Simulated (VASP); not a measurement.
# CuO (rocksalt type) (Fm-3m) in VASP: further runs, part 3 of 3

VASP 6.6.1. The steps go on from the part before.

## 5. Electric field gradients, PBE

This run uses another cell than the first one, of 9.56 Å³/atom, 1.053 times its volume.

The input, INCAR:

```
SYSTEM = CuO
ALGO     = Normal         ! electronic algorithm
EDIFF    = 1E-8           ! SCF threshold, eV
ENCUT    = 520            ! plane-wave cutoff, eV
GGA      = PE             ! functional
ISIF     = 2              ! what is computed and relaxed
ISMEAR   = -1             ! smearing method
LASPH    = .TRUE.         ! aspherical terms in the spheres
LCHARG   = .FALSE.        ! write CHGCAR
LEFG     = .TRUE.       
LREAL    = .FALSE.        ! projectors in reciprocal space
LWAVE    = .FALSE.        ! write WAVECAR
NBANDS   = 16             ! bands
NELM     = 80             ! most SCF steps
PREC     = Accurate       ! precision mode
SIGMA    = 0.08           ! smearing width, eV
```

The input, KPOINTS:

```
k-points
0
G
  16 16 16
  0 0 0
```

The input, POSCAR:

```
CuO
1.0
    0.0000000000      2.1225350073      2.1225350073
    2.1225350073      0.0000000000      2.1225350073
    2.1225350073      2.1225350073      0.0000000000
Cu O
1 1
Direct
    0.0000000000      0.0000000000      0.0000000000
    0.5000000000      0.5000000000      0.5000000000
```

Potentials or basis: VASP PAW PBE potentials, release 64 (Cu, O).

The run is started by

```
> cat potpaw_PBE.64/Cu/POTCAR potpaw_PBE.64/O/POTCAR > POTCAR
> mpirun -np 1 vasp_std > vasp.out
```

OUTCAR:

```text
SYSTEM = CuO
   EDIFF = 1E-8
   ENCUT = 520
   GGA = PE
   ISIF = 2
   ISMEAR = -1
   LASPH = .TRUE.
   LREAL = .FALSE.
   NELM = 80
   PREC = Accurate

 ion  position               nearest neighbor table
   1  0.000  0.000  0.000-   2 2.12   2 2.12   2 2.12   2 2.12   2 2.12   2 2.12
   2  0.500  0.500  0.500-   1 2.12   1 2.12   1 2.12   1 2.12   1 2.12   1 2.12

  LATTYP: Found a face centered cubic cell.
 ALAT       =     4.2450700146

  Lattice vectors:

 A1 = (   0.0000000000,   2.1225350073,   2.1225350073)
[... 668 lines left out ...]
  ---------------------------------------------------
  free  energy   TOTEN  =        -9.5502174808 eV

  energy  without entropy=       -9.5193470645  energy(sigma->0) =       -9.53478227

 Electric field gradients (V/A^2)
---------------------------------------------------------------------
 ion       V_xx      V_yy      V_zz      V_xy      V_xz      V_yz
---------------------------------------------------------------------
   1       0.000     0.000     0.000     0.001     0.001     0.001
   2       0.000     0.000    -0.000    -0.002    -0.002    -0.002
---------------------------------------------------------------------

 Electric field gradients after diagonalization (V/A^2)
 (convention: |V_zz| > |V_xx| > |V_yy|)
----------------------------------------------------------------------
 ion       V_xx      V_yy      V_zz     asymmetry (V_yy - V_xx)/ V_zz
----------------------------------------------------------------------
   1      -0.001    -0.001     0.003       0.000
   2       0.002     0.002    -0.004       0.000
----------------------------------------------------------------------

           NMR quadrupolar parameters

 Cq : quadrupolar parameter    Cq=e*Q*V_zz/h
 eta: asymmetry parameters     (V_yy - V_xx)/ V_zz
 Q  : nuclear electric quadrupole moment in mb (millibarn)
----------------------------------------------------------------------
 ion       Cq(MHz)       eta       Q (mb)
----------------------------------------------------------------------
   1       0.000       0.000       1.000
   2      -0.000       0.000       1.000
----------------------------------------------------------------------
```

stdout:

```text
POSCAR found type information on POSCAR CuO
 POSCAR found :  2 types and       2 ions
 scaLAPACK will be used
 LDA part: xc-table for (Slater+PW92), standard interpolation
 POSCAR, INCAR and KPOINTS ok, starting setup
 FFT: planning ... GRIDC
 FFT: planning ... GRID_SOFT
 FFT: planning ... GRID
 WAVECAR not read
 entering main loop
ion   1

ion   2
```

Wall time 66 s (1 thread of Intel Xeon 8259CL, shared host); peak memory 0.17 GiB.

What came out:

```
Free energy : -9.5502 eV
Pressure    : 0.3 GPa
```

Levels at points of the mesh, in eV from the Fermi level:
```csv
k point,band 6,band 7,band 8,band 9,band 10,band 11,band 12,band 13
"(0.00, 0.00, 0.00)",-2.33,-2.33,-2.18,-2.18,1.40,18.16,18.63,18.63
"(0.50, 0.00, 0.00)",-1.83,-1.40,0.73,0.73,5.73,9.55,13.73,13.73
"(0.50, 0.50, 0.00)",-1.89,-1.64,-1.64,-1.47,5.61,10.56,12.06,16.11
```

Caveat: without QUAD_EFG the Cq values of the log hold for a quadrupole moment of 1 mb, not for the nuclei; an odd number of electrons without spin polarisation forces a metal; a magnetic or distorted state may lie lower; semilocal functionals often make such compounds metallic where correlation or magnetic order opens a gap, which also shifts bond lengths. With open d or f shells a metallic result of PBE can be an artefact of self-interaction; +U or a hybrid may open a gap.

## 6. Electric field gradients, PBE (volume scaled by 1.025)

The input, INCAR:

```
ALGO     = Normal         # electronic algorithm
EDIFF    = 1E-8           # SCF threshold, eV
ENCUT    = 520            # plane-wave cutoff, eV
GGA      = PE             # functional
ISIF     = 2              # what is computed and relaxed
ISMEAR   = -1             # smearing method
LASPH    = T              # aspherical terms in the spheres
LCHARG   = F              # write CHGCAR
LEFG     = T            
LREAL    = F              # projectors in reciprocal space
LWAVE    = F              # write WAVECAR
NBANDS   = 16             # bands
NELM     = 100            # most SCF steps
PREC     = Accurate       # precision mode
SIGMA    = 0.08           # smearing width, eV
```

The input, KPOINTS:

```
k-points
0
Gamma
  16 16 16
```

The input, POSCAR:

```
CuO
1.0
    0.0000000000      2.1400774145      2.1400774145
    2.1400774145      0.0000000000      2.1400774145
    2.1400774145      2.1400774145      0.0000000000
Cu O
1 1
Direct
    0.0000000000      0.0000000000      0.0000000000
    0.5000000000      0.5000000000      0.5000000000
```

Potentials or basis: VASP PAW PBE potentials, release 64 (Cu, O).

The run is started by

```
> cat potpaw_PBE.64/Cu/POTCAR potpaw_PBE.64/O/POTCAR > POTCAR
> mpirun -np 1 vasp_std > vasp.out
```

OUTCAR:

```text
EDIFF = 1E-8
   ENCUT = 520
   GGA = PE
   ISIF = 2
   ISMEAR = -1
   LASPH = T
   LREAL = F
   NELM = 100
   PREC = Accurate

 ion  position               nearest neighbor table
   1  0.000  0.000  0.000-   2 2.14   2 2.14   2 2.14   2 2.14   2 2.14   2 2.14
   2  0.500  0.500  0.500-   1 2.14   1 2.14   1 2.14   1 2.14   1 2.14   1 2.14

  LATTYP: Found a face centered cubic cell.
 ALAT       =     4.2801548290

  Lattice vectors:

 A1 = (   0.0000000000,   2.1400774145,   2.1400774145)
 A2 = (   2.1400774145,   0.0000000000,   2.1400774145)
[... 667 lines left out ...]
  ---------------------------------------------------
  free  energy   TOTEN  =        -9.5453862938 eV

  energy  without entropy=       -9.5135618927  energy(sigma->0) =       -9.52947409

 Electric field gradients (V/A^2)
---------------------------------------------------------------------
 ion       V_xx      V_yy      V_zz      V_xy      V_xz      V_yz
---------------------------------------------------------------------
   1       0.000    -0.000    -0.000     0.003     0.003     0.003
   2      -0.000     0.000    -0.000    -0.002    -0.002    -0.002
---------------------------------------------------------------------

 Electric field gradients after diagonalization (V/A^2)
 (convention: |V_zz| > |V_xx| > |V_yy|)
----------------------------------------------------------------------
 ion       V_xx      V_yy      V_zz     asymmetry (V_yy - V_xx)/ V_zz
----------------------------------------------------------------------
   1      -0.003    -0.003     0.005       0.000
   2       0.002     0.002    -0.004       0.000
----------------------------------------------------------------------

           NMR quadrupolar parameters

 Cq : quadrupolar parameter    Cq=e*Q*V_zz/h
 eta: asymmetry parameters     (V_yy - V_xx)/ V_zz
 Q  : nuclear electric quadrupole moment in mb (millibarn)
----------------------------------------------------------------------
 ion       Cq(MHz)       eta       Q (mb)
----------------------------------------------------------------------
   1       0.000       0.000       1.000
   2      -0.000       0.000       1.000
----------------------------------------------------------------------
```

OSZICAR:

```text
N       E                     dE             d eps       ncg     rms          rms(c)
DAV:   1     0.867966549972E+02    0.86797E+02   -0.83365E+03  5144   0.161E+03
DAV:   2    -0.756345897739E+01   -0.94360E+02   -0.83195E+02  5008   0.281E+02
DAV:   3    -0.122571614331E+02   -0.46937E+01   -0.44828E+01  5704   0.636E+01
DAV:   4    -0.123032293405E+02   -0.46068E-01   -0.46047E-01  5552   0.608E+00
DAV:   5    -0.123039027836E+02   -0.67344E-03   -0.67344E-03  6088   0.770E-01    0.110E+01
DAV:   6    -0.111220206848E+02    0.11819E+01   -0.13271E+01  5712   0.101E+02    0.930E+00
DAV:   7    -0.957685226863E+01    0.15452E+01   -0.40291E+00  5920   0.806E+01    0.163E+00
DAV:   8    -0.956389810339E+01    0.12954E-01   -0.25418E-01  6792   0.586E+00    0.957E-01
DAV:   9    -0.954621979081E+01    0.17678E-01   -0.18666E-02  7544   0.451E+00    0.281E-01
DAV:  10    -0.954531769729E+01    0.90209E-03   -0.42964E-03  7144   0.188E+00    0.780E-02
DAV:  11    -0.954540197338E+01   -0.84276E-04   -0.80057E-04  7008   0.462E-01    0.402E-02
DAV:  12    -0.954538988344E+01    0.12090E-04   -0.11401E-04  6832   0.131E-01    0.145E-02
DAV:  13    -0.954538639369E+01    0.34897E-05   -0.10560E-05  6984   0.733E-02    0.131E-03
DAV:  14    -0.954538631089E+01    0.82802E-07   -0.22040E-07  6944   0.852E-03    0.653E-04
DAV:  15    -0.954538629504E+01    0.15844E-07   -0.15682E-08  5168   0.247E-03    0.115E-04
DAV:  16    -0.954538629382E+01    0.12230E-08   -0.28662E-09  2912   0.610E-04
   1 F= -.95453863E+01 E0= -.95294741E+01  d E =-.318244E-01
```

stdout:

```text
POSCAR found type information on POSCAR CuO
 POSCAR found :  2 types and       2 ions
 scaLAPACK will be used
 LDA part: xc-table for (Slater+PW92), standard interpolation
 POSCAR, INCAR and KPOINTS ok, starting setup
 FFT: planning ... GRIDC
 FFT: planning ... GRID_SOFT
 FFT: planning ... GRID
 WAVECAR not read
 entering main loop
ion   1

ion   2
```

Run time: 65 s. Hardware: 1 thread of Intel Xeon 8259CL, shared host; peak memory 0.17 GiB.

What came out:

* Free energy: -9.5454 eV
* Pressure: -3.9 GPa

Caveat: the cell differs from its parent crystal (volume scaled by 1.025); without QUAD_EFG the Cq values of the log hold for a quadrupole moment of 1 mb, not for the nuclei; an odd number of electrons without spin polarisation forces a metal; a magnetic or distorted state may lie lower; semilocal functionals often make such compounds metallic where correlation or magnetic order opens a gap, which also shifts bond lengths.

## 7. The runs side by side

```tsv
cell	gap on the mesh (eV)	pressure (GPa)
a = 2.951 Å, angles 60.0°, 2 atoms	none	10.6
a = 2.976 Å, angles 60.0°, 2 atoms	none	5.1
a = 3.002 Å, angles 60.0°, 2 atoms	none	0.3
a = 3.027 Å, angles 60.0°, 2 atoms	none	-3.9
```

Alike in all rows: task electric field gradients; level PBE; potentials or basis VASP PAW PBE potentials, release 64 (Cu, O); no spin polarisation; k mesh 16 × 16 × 16; cutoff (eV) 520; smearing fermi-dirac 0.08 eV.

Caveats: an odd number of electrons without spin polarisation forces a metal; a magnetic or distorted state may lie lower; semilocal functionals often make such compounds metallic where correlation or magnetic order opens a gap, which also shifts bond lengths.

Total energies depend on the potentials used, so only differences within one code and one set of settings carry meaning.
